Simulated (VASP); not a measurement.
Wanted: the native input for a VASP 6.6.1 run.

* Task: single point
* Functional: PBEsol
* Potentials or basis: VASP PAW PBE potentials, release 64 (Mg, S)
* Cutoff: 600 eV
* k mesh: 7 × 7 × 4
* Occupations: gaussian, width 0.02 eV
* Spin: no spin polarisation
* Dipole correction: no
* Further INCAR settings: ALGO = Normal; EDIFF = 1e-06; NBANDS = 16

The structure of MgS lies in POSCAR:

```
MgS
1.0
    3.8182180807      0.0000000000      0.0000000000
   -1.9091090403      3.3066738551      0.0000000000
    0.0000000000      0.0000000000      4.6580741402
Mg S
2 2
Direct
    0.3333333333      0.6666666667     -0.0625165425
    0.6666666667      0.3333333333      0.4374834575
    0.3333333333      0.6666666667      0.4375165425
    0.6666666667      0.3333333333      0.9375165425
```

One way to write it, as run:

INCAR

```
SYSTEM = MgS
ALGO     = Normal         ! electronic algorithm
EDIFF    = 1E-6           ! SCF threshold, eV
ENCUT    = 600            ! plane-wave cutoff, eV
GGA      = PS             ! functional
GGA_COMPAT= .FALSE.      
ISIF     = 2              ! what is computed and relaxed
ISMEAR   = 0              ! smearing method
LASPH    = .TRUE.         ! aspherical terms in the spheres
LCHARG   = .FALSE.        ! write CHGCAR
LREAL    = .FALSE.        ! projectors in reciprocal space
LWAVE    = .FALSE.        ! write WAVECAR
NBANDS   = 16             ! bands
NELM     = 120            ! most SCF steps
PREC     = Accurate       ! precision mode
SIGMA    = 0.02           ! smearing width, eV
```

KPOINTS

```
k-points
0
G
  7 7 4
  0 0 0
```

Potentials or basis: VASP PAW PBE potentials, release 64 (Mg, S).

Launch:

```bash
$ cat potpaw_PBE.64/Mg/POTCAR potpaw_PBE.64/S/POTCAR > POTCAR
$ mpirun -np 1 vasp_std > vasp.out
```

It gave:

```
Pressure               : 45.5 GPa
Band gap on the k mesh : 2.88 eV (least direct gap 3.49 eV)
```

Caveat: the cell stands under pressure; the PAW data sets were made with another functional, which shifts forces and pressure a little.

Run time: 30 s on 1 thread of Intel Xeon 8481C, with other jobs on the host, peak memory 0.19 GiB.
